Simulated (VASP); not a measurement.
# CuO (P-1) in VASP: further runs

CuO is run at these levels: PBE+D3(BJ), PBEsol, LDA; tasks: relaxation of cell and atoms, single point.

All numbers are computed with VASP 6.6.1; they aren't measurements. Logs are shortened: lines on timing, memory, paths and dates and some standing lists are left out, and cuts for length are marked.

## (1) The cell of the first run

The typed cell holds 4 atoms: a = 2.880 Å, b = 2.880 Å, c = 5.176 Å, α = 89.81°, β = 89.81°, γ = 89.22°.

## (2) Relaxation of cell and atoms, PBE+D3(BJ)

INCAR

```
  PREC = Accurate
  ENCUT = 600
  EDIFF = 1E-7
  ISMEAR = -1
  SIGMA = 0.05
  LREAL = F
  LASPH = T
  NELM = 80
  ALGO = Normal
  ISIF = 3
  LWAVE = F
  LCHARG = F
  GGA = PE
  IVDW = 12
  IBRION = 2
  NSW = 60
  EDIFFG = -0.01
```

KPOINTS

```
Automatic mesh
0
Gamma
  9 9 5
```

POSCAR

```
CuO
1.0
    2.8795009639      0.0000000000      0.0000000000
    0.0390727580      2.8792794796      0.0000000000
    0.0174953863      0.0172449008      5.1763391994
Cu O
2 2
Direct
    0.0000000000      0.5000000000      0.0000000000
    0.5000000000      0.0000000000      0.5000000000
    0.9984239700      0.0016717800      0.7498871000
    0.0015760300      0.9983282200      0.2501129000
```

Potentials or basis: VASP PAW PBE potentials, release 64 (Cu, O).

Command:

```
cat potpaw_PBE.64/Cu/POTCAR potpaw_PBE.64/O/POTCAR > POTCAR
mpirun -np 1 vasp_std > vasp.out
```

OUTCAR:

```text
PREC = Accurate
   ENCUT = 600
   EDIFF = 1E-7
   ISMEAR = -1
   LREAL = F
   LASPH = T
   NELM = 80
   ISIF = 3
   GGA = PE
   IVDW = 12
   IBRION = 2
   NSW = 60
   EDIFFG = -0.01
 IVDW          = 12

 ion  position               nearest neighbor table
   1  0.000  0.500  0.000-   3 1.94   4 1.94   3 1.94   4 1.94
   2  0.500  0.000  0.500-   3 1.94   4 1.94   4 1.94   3 1.94
   3  0.998  0.002  0.750-   2 1.94   2 1.94   1 1.94   1 1.94
   4  0.002  0.998  0.250-   2 1.94   2 1.94   1 1.94   1 1.94

  LATTYP: Found a base centered monoclinic cell.
 ALAT       =    11.1169163425
 B/A-ratio  =     0.3638182808
 C/A-ratio  =     0.4656324948
 COS(beta)  =    -0.9295148209

  Lattice vectors:

 A1 = (   2.8620055776,  -0.0172449008,  -5.1763391994)
 A2 = (   0.0215773717,   2.8620345788,  -5.1763391994)
 A3 = (   0.0174953863,   0.0172449008,   5.1763391994)

Analysis of symmetry for initial positions (statically):
=====================================================================
 Subroutine PRICEL returns:
 Original cell was already a primitive cell.

 Routine SETGRP: Setting up the symmetry group for a
 base centered monoclinic supercell.

 Subroutine GETGRP returns: Found  2 space group operations
 (whereof  2 operations were pure point group operations)
 out of a pool of  4 trial point group operations.

The static configuration has the point symmetry S_2 .

Analysis of symmetry for dynamics (positions and initial velocities):
=====================================================================
 Subroutine PRICEL returns:
 Original cell was already a primitive cell.

 Routine SETGRP: Setting up the symmetry group for a
 base centered monoclinic supercell.

 Subroutine GETGRP returns: Found  2 space group operations
 (whereof  2 operations were pure point group operations)
 out of a pool of  4 trial point group operations.

The dynamic configuration has the point symmetry S_2 .

 Subroutine INISYM returns: Found  2 space group operations
 (whereof  2 operations are pure point group operations),
 and found     1 'primitive' translations

----------------------------------------------------------------------------------------

                                     Primitive cell

  volume of cell :      42.9164

  direct lattice vectors                    reciprocal lattice vectors
     2.879500964  0.000000000  0.000000000     0.347282398 -0.004712735 -0.001158071
     0.039072758  2.879279480  0.000000000     0.000000000  0.347309112 -0.001157055
     0.017495386  0.017244901  5.176339199     0.000000000  0.000000000  0.193186722

  length of vectors
     2.879500964  2.879544582  5.176397491     0.347316304  0.347311040  0.193186722

  position of ions in fractional coordinates (direct lattice)
     1.000000000  0.500000000  0.000000000
     0.500000000  0.000000000  0.500000000
     0.998423970  0.001671780  0.749887100
     0.001576030  0.998328220  0.250112900

  ion indices of the primitive-cell ions
   primitive index   ion index
                 1           1
                 2           2
                 3           3
                 4           4

----------------------------------------------------------------------------------------

 KPOINTS: Automatic mesh

Automatic generation of k-mesh.
 Grid dimensions read from file:
 generate k-points for:    9    9    5

 Generating k-lattice:

  Cartesian coordinates                     Fractional coordinates (reciprocal lattice)
     0.038586933 -0.000523637 -0.000128675     0.111111111 -0.000000000 -0.000000000
     0.000000000  0.038589901 -0.000128562     0.000000000  0.111111111 -0.000000000
     0.000000000  0.000000000  0.038637344     0.000000000  0.000000000  0.200000000

  Length of vectors
     0.038590700  0.038590116  0.038637344

  Shift w.r.t. Gamma in fractional coordinates (k-lattice)
     0.000000000  0.000000000  0.000000000

 Subroutine IBZKPT returns following result:
 ===========================================

 Found    203 irreducible k-points:

 Following reciprocal coordinates:
            Coordinates               Weight
  0.000000  0.000000  0.000000      1.000000
  0.111111  0.000000 -0.000000      2.000000
  0.000000 -0.111111  0.000000      2.000000
  0.222222 -0.000000 -0.000000      2.000000
  0.000000 -0.222222  0.000000      2.000000
  0.333333  0.000000 -0.000000      2.000000
[... 16 lines left out ...]
 -0.111111  0.111111 -0.000000      2.000000
  0.222222  0.222222 -0.000000      2.000000
 [... further k-points ...]
   k-points           NKPTS =    203   k-points in BZ     NKDIM =    203   number of bands    NBANDS=     21
   number of dos      NEDOS =    301   number of ions     NIONS =      4
   total plane-waves  NPLWV =  24192
   dimension x,y,z NGX =    24 NGY =   24 NGZ =   42
   dimension x,y,z NGXF=    48 NGYF=   48 NGZF=   84
   ions per type =               2   2
   NGX,Y,Z   is equivalent  to a cutoff of  13.86, 13.86, 13.49 a.u.
   NGXF,Y,Z  is equivalent  to a cutoff of  27.71, 27.71, 26.98 a.u.
 SYSTEM =  unknown system
   PREC   = accura    normal or accurate (medium, high low for compatibility)
   ISTART =      0    job   : 0-new  1-cont  2-samecut
   ICHARG =      2    charge: 1-file 2-atom 10-const
   ISPIN  =      1    spin polarized calculation?
   LNONCOLLINEAR =      F non collinear calculations
   LSORBIT =      F    spin-orbit coupling
   LASPH  =      T    aspherical Exc in radial PAW
   ENCUT  =  600.0 eV  44.10 Ry    6.64 a.u.   5.75  5.75 10.34*2*pi/ulx,y,z
   NELM   =     80;   NELMIN=  2; NELMDL= -5     # of ELM steps
   EDIFF  = 0.1E-06   stopping-criterion for ELM
   LREAL  =      F    real-space projection
   EDIFFG = -.1E-01   stopping-criterion for IOM
   NSW    =     60    number of steps for IOM
   IBRION =      2    ionic relax: 0-MD 1-quasi-New 2-CG
   NFREE  =      1    steps in history (QN), initial steepest desc. (CG)
   ISIF   =      3    stress and relaxation
   ISYM   =      2    0-nonsym 1-usesym 2-fastsym
   POTIM  = 0.5000    time-step for ionic-motion
   TEBEG  =    0.0;   TEEND  =   0.0 temperature during run
   PSTRESS=    0.0 pullay stress
   NELECT =      34.0000    total number of electrons
   NUPDOWN=      -1.0000    fix difference up-down
   EMIN   =  10.00;   EMAX   =-10.00  energy-range for DOS
   EFERMI =   0.00;   METHOD = LEGACY
   ISMEAR =    -1;   SIGMA  =   0.05  broadening in eV -4-tet -1-fermi 0-gaus
   EFERMI_NEDOS =   21; number of points for ismear=-14 and -15
   IALGO  =     38    algorithm
   IMIX   =      4    mixing-type and parameters
     AMIX     =   0.40;   BMIX     =  1.00
     AMIX_MAG =   1.60;   BMIX_MAG =  1.00
  volume/ion in A,a.u.               =      10.73        72.40
  Fermi-wavevector in a.u.,A,eV,Ry     =   1.514816  2.862587 31.220846  2.294667
  Thomas-Fermi vector in A             =   2.624423
   LORBIT       =      0    0 simple, 1 ext, 2 COOP (PROOUT), +10 PAW based schemes
   GGA     = PE    functional components
   LHFCALC =     F    Hartree Fock is set to
   AEXX    =    0.0000 exact exchange contribution
   IVDW    =    12    specifies the selected vdW correction
   LEPSILON=     F    determine dielectric tensor
   LRPA    =     F    only Hartree local field effects (RPA)
 conjugate gradient relaxation of ions
 non-spin polarized calculation
  energy-cutoff  :      600.00
  volume of cell :       42.92
 maximum number of plane-waves:      1445
   NGX = 11   NGY = 11   NGZ = 21

--------------------------------------- Ionic step        1  -------------------------------------------

 number of electron      33.9999984 magnetization

 Free energy of the ion-electron system (eV)
  ---------------------------------------------------
  ext. energy  EPLUGINS =         0.00000000
  ---------------------------------------------------
  free energy    TOTEN  =       -19.69595433 eV

  energy without entropy =      -19.67660722  energy(sigma->0) =      -19.68628077

------------------------ aborting loop because EDIFF is reached ----------------------------------------

 Edisp (eV)   -1.07012

 E8    (eV) :    -0.4115

  FORCE on cell =-STRESS in cart. coord.  units (eV):
  Direction    XX          YY          ZZ          XY          YZ          ZX
  --------------------------------------------------------------------------------------
  -------------------------------------------------------------------------------------
  Total       0.77312     0.75913     0.42448    -0.00991     0.00563     0.00172
  in kB      28.86254    28.34027    15.84673    -0.36993     0.21004     0.06403
  external pressure =       24.35 kB  Pullay stress =        0.00 kB
[... 149 lines left out ...]
  energy  without entropy=      -20.7541954771  energy(sigma->0) =      -20.76388513

--------------------------------------- Ionic step        5  -------------------------------------------

 number of electron      33.9999982 magnetization

 Free energy of the ion-electron system (eV)
  ---------------------------------------------------
  ext. energy  EPLUGINS =         0.00000000
  ---------------------------------------------------
  free energy    TOTEN  =       -19.72472191 eV

  energy without entropy =      -19.70545495  energy(sigma->0) =      -19.71508843

 E-fermi :   5.0282     XC(G=0): -11.3930

 val. band max:        4.9895857266   @ k =   0.4444   0.4444   0.4000
 cond. band min:       5.0608932820   @ k =  -0.4444   0.0000   0.2000
 fundamental gap:      0.0713075554
 Fermi energy:         5.0282223466

 k-point     1 :       0.0000    0.0000    0.0000
  band No.  band energies     occupation
      1     -14.8394      2.00000
      2     -13.5283      2.00000
      3      -3.1607      2.00000
      4      -0.4418      2.00000
      5      -0.4162      2.00000
      6       1.2547      2.00000
[... 550 lines left out ...]
      5      -0.5121      2.00000
      6      -0.3695      2.00000
[... 13 lines left out ...]
     20      10.8642      0.00000
     21      13.9339      0.00000

 [... further k-points ...]

------------------------ aborting loop because EDIFF is reached ----------------------------------------

 Edisp (eV)   -1.04951

 E8    (eV) :    -0.4037

  FORCE on cell =-STRESS in cart. coord.  units (eV):
  Direction    XX          YY          ZZ          XY          YZ          ZX
  --------------------------------------------------------------------------------------
  -------------------------------------------------------------------------------------
  Total       0.00236     0.01453    -0.01922    -0.01641    -0.00409    -0.00301
  in kB       0.08645     0.53217    -0.70394    -0.60121    -0.14991    -0.11031
  external pressure =       -0.03 kB  Pullay stress =        0.00 kB
[... 19 lines left out ...]
  FREE ENERGIE OF THE ION-ELECTRON SYSTEM (eV)
  ---------------------------------------------------
  free  energy   TOTEN  =       -20.7742323139 eV

  energy  without entropy=      -20.7549653562  energy(sigma->0) =      -20.76459884

 reached required accuracy - stopping structural energy minimisation
```

Wall time 4.9 min (1 thread of Intel Xeon 6975P-C (Granite Rapids), shared host); peak memory 0.33 GiB.

Results:

```yaml
Free_energy: -20.7742 eV
Relaxed_volume: 10.94 Å³/atom
Relaxed_cell: a = 2.914 Å, b = 2.913 Å, c = 5.154 Å, α = 89.80°, β = 89.81°, γ = 89.28°
Space_group_after_relaxing_to_0.1_Å: P4_2/mmc (No. 131)
Energy_gained_by_relaxing: 2.0 meV/atom
Ionic_steps: 5
Pressure_after_relaxing: 0.0 GPa
Largest_force_after_relaxing: 0.004 eV/Å
Band_gap_on_the_k_mesh: zero (bands 17 and 18 overlap by 0.94 eV)
Dispersion_energy_per_atom: -0.262 eV
```

Forces on the atoms (eV/Å):
```
Cu   0.000  0.000  0.000
Cu   0.000  0.000  0.000
O    0.001 -0.001 -0.004
O   -0.001  0.001  0.004
```

The path:
| step | energy change (eV) | largest force (eV/Å) | pressure (GPa) | volume (Å³) |
| --- | --- | --- | --- | --- |
| 1 | 0.0000 | 0.0113 | 2.43 | 42.92 |
| 2 | -0.0049 | 0.0047 | -1.23 | 43.94 |
| 3 | -0.0058 | 0.0056 | -0.21 | 43.64 |
| 4 | -0.0075 | 0.0031 | -0.12 | 43.69 |
| 5 | -0.0082 | 0.0042 | 0.00 | 43.74 |

Final structure:
```xyz
4
Lattice="2.9135 -0.0014 -0.0001 0.0382 2.9129 0.0002 0.0176 0.0177 5.1539" Properties=species:S:1:pos:R:3 pbc="T T T"
Cu    0.0191    1.4564    0.0001
Cu    1.4655    0.0082    2.5769
O     2.9226    0.0163    3.8655
O     0.0467    2.9130    1.2885
```

Levels at points of the mesh, in eV from the Fermi level:
| k point | band 15 | band 16 | band 17 | band 18 | band 19 | band 20 |
| --- | --- | --- | --- | --- | --- | --- |
| (0.00, 0.00, 0.00) | -2.31 | -1.95 | 0.68 | 0.71 | 1.47 | 6.17 |

Caveat: semilocal functionals often make such compounds metallic where correlation or magnetic order opens a gap, which also shifts bond lengths. With open d or f shells a metallic result of PBE can be an artefact of self-interaction; +U or a hybrid may open a gap.

## (3) Single point, PBEsol

INCAR

```
PREC = Accurate
ENCUT = 1340
EDIFF = 1E-6
ISMEAR = -1
SIGMA = 0.05
LREAL = F
LASPH = T
NELM = 120
ALGO = Normal
ISIF = 2
LWAVE = F
LCHARG = F
GGA = PS
NBANDS = 33
GGA_COMPAT = F
```

KPOINTS

```
regular mesh
0
Gamma
  9 9 5
```

POSCAR is that of step 2.

Potentials or basis: VASP PAW PBE potentials, release 64 (Cu_sv_GW, O_h).

Command:

```
cat potpaw_PBE.64/Cu_sv_GW/POTCAR potpaw_PBE.64/O_h/POTCAR > POTCAR
mpirun -np 1 vasp_std > vasp.out
```

OUTCAR:

```text
PREC = Accurate
   ENCUT = 1340
   EDIFF = 1E-6
   ISMEAR = -1
   LREAL = F
   LASPH = T
   NELM = 120
   ISIF = 2
   GGA = PS

 ion  position               nearest neighbor table
   1  0.000  0.500  0.000-   3 1.94   4 1.94   3 1.94   4 1.94
   2  0.500  0.000  0.500-   3 1.94   4 1.94   4 1.94   3 1.94
   3  0.998  0.002  0.750-   2 1.94   2 1.94   1 1.94   1 1.94
   4  0.002  0.998  0.250-   2 1.94   2 1.94   1 1.94   1 1.94

  LATTYP: Found a base centered monoclinic cell.
 ALAT       =    11.1169163425
 B/A-ratio  =     0.3638182808
 C/A-ratio  =     0.4656324948
 COS(beta)  =    -0.9295148209

  Lattice vectors:

 A1 = (   2.8620055776,  -0.0172449008,  -5.1763391994)
 A2 = (   0.0215773717,   2.8620345788,  -5.1763391994)
 A3 = (   0.0174953863,   0.0172449008,   5.1763391994)

Analysis of symmetry for initial positions (statically):
=====================================================================
 Subroutine PRICEL returns:
 Original cell was already a primitive cell.
[... 169 lines left out ...]
  free energy    TOTEN  =       -21.67864182 eV

  energy without entropy =      -21.65942639  energy(sigma->0) =      -21.66903411

 E-fermi :   5.4780     XC(G=0): -12.1380

 val. band max:        5.4627200852   @ k =   0.4444   0.4444   0.4000
 cond. band min:       5.5059368951   @ k =  -0.1111   0.2222  -0.0000
 fundamental gap:      0.0432168099
 Fermi energy:         5.4780485540

 k-point     1 :       0.0000    0.0000    0.0000
  band No.  band energies     occupation
      1    -107.0000      2.00000
      2    -106.9966      2.00000
      3     -64.6414      2.00000
      4     -64.6375      2.00000
      5     -64.6050      2.00000
      6     -64.5977      2.00000
[... 853 lines left out ...]
     32      17.5509      0.00000
     33      21.2101      0.00000

 [... further k-points ...]

------------------------ aborting loop because EDIFF is reached ----------------------------------------

  FORCE on cell =-STRESS in cart. coord.  units (eV):
  Direction    XX          YY          ZZ          XY          YZ          ZX
  --------------------------------------------------------------------------------------
  -------------------------------------------------------------------------------------
  Total       -0.2282574     -0.2501262     -1.2735809     -0.0251246     -0.0007325     -0.0040881
  in kB       -8.5214129     -9.3378293    -47.5459280     -0.9379627     -0.0273468     -0.1526190
  external PRESSURE =     -21.8017234 kB  Pullay stress =       0.0000000 kB

 VOLUME and BASIS-vectors are now :
 -----------------------------------------------------------------------------
  energy-cutoff  :     1340.00
  volume of cell :       42.92
      direct lattice vectors                 reciprocal lattice vectors
     2.879500964  0.000000000  0.000000000     0.347282398 -0.004712735 -0.001158071
     0.039072758  2.879279480  0.000000000     0.000000000  0.347309112 -0.001157055
     0.017495386  0.017244901  5.176339199     0.000000000  0.000000000  0.193186722

 POSITION                                       TOTAL-FORCE (eV/Angst)
 -----------------------------------------------------------------------------------
      0.01954      1.43964      0.00000         0.000000      0.000000      0.000000
      1.44850      0.00862      2.58817         0.000000      0.000000      0.000000
      2.88815      0.01775      3.88167         0.005317     -0.006800      0.009890
      0.04792      2.87878      1.29467        -0.005317      0.006800     -0.009890
 -----------------------------------------------------------------------------------
    total drift:                                0.000000     -0.000000      0.000000

  FREE ENERGIE OF THE ION-ELECTRON SYSTEM (eV)
  ---------------------------------------------------
  free  energy   TOTEN  =       -21.6786418227 eV

  energy  without entropy=      -21.6594263939  energy(sigma->0) =      -21.66903411
```

OSZICAR:

```text
N       E                     dE             d eps       ncg     rms          rms(c)
DAV:   1     0.133946467750E+04    0.13395E+04   -0.50283E+04 20128   0.860E+03
DAV:   2     0.146976879782E+03   -0.11925E+04   -0.11489E+04 22906   0.153E+03
DAV:   3    -0.180440272640E+02   -0.16502E+03   -0.15879E+03 26262   0.637E+02
DAV:   4    -0.274408787226E+02   -0.93969E+01   -0.92422E+01 23383   0.180E+02
DAV:   5    -0.277707747225E+02   -0.32990E+00   -0.32719E+00 24356   0.296E+01    0.181E+01
DAV:   6    -0.266232774435E+02    0.11475E+01   -0.50053E+01 23346   0.382E+02    0.173E+01
DAV:   7    -0.215854469956E+02    0.50378E+01   -0.17523E+01 21844   0.310E+02    0.414E+00
DAV:   8    -0.217008707717E+02   -0.11542E+00   -0.19847E+00 21564   0.125E+01    0.213E+00
DAV:   9    -0.216804009638E+02    0.20470E-01   -0.82803E-02 25012   0.120E+01    0.467E-01
DAV:  10    -0.216786263047E+02    0.17747E-02   -0.88356E-03 24340   0.302E+00    0.220E-01
DAV:  11    -0.216790599125E+02   -0.43361E-03   -0.45958E-03 24956   0.382E+00    0.238E-01
DAV:  12    -0.216786902254E+02    0.36969E-03   -0.23527E-03 23708   0.297E+00    0.494E-02
DAV:  13    -0.216786453221E+02    0.44903E-04   -0.21473E-04 23644   0.379E-01    0.243E-02
DAV:  14    -0.216786416261E+02    0.36960E-05   -0.22313E-05 23964   0.211E-01    0.707E-03
DAV:  15    -0.216786418227E+02   -0.19661E-06   -0.11822E-06 10764   0.624E-02
   1 F= -.21678642E+02 E0= -.21669034E+02  d E =-.192154E-01
```

Wall time 16 min (1 thread of AMD EPYC 9R45 (Zen 5), shared host); peak memory 1.1 GiB.

Results:

| Quantity | Value |
| --- | --- |
| Free energy | -21.6786 eV |
| Pressure | -2.2 GPa |
| Largest force | 0.013 eV/Å |
| Band gap on the k mesh | zero (bands 25 and 26 overlap by 0.95 eV) |

Forces on the atoms (eV/Å):
```
Cu   0.000  0.000  0.000
Cu   0.000  0.000  0.000
O    0.005 -0.007  0.010
O   -0.005  0.007 -0.010
```

Caveat: the PAW data sets were made with another functional, which shifts forces and pressure a little; semilocal functionals often make such compounds metallic where correlation or magnetic order opens a gap, which also shifts bond lengths.

(Part 1 of 2 ends here.)

The gap in the log of VASP goes by the Fermi energy; the results here count the filled bands.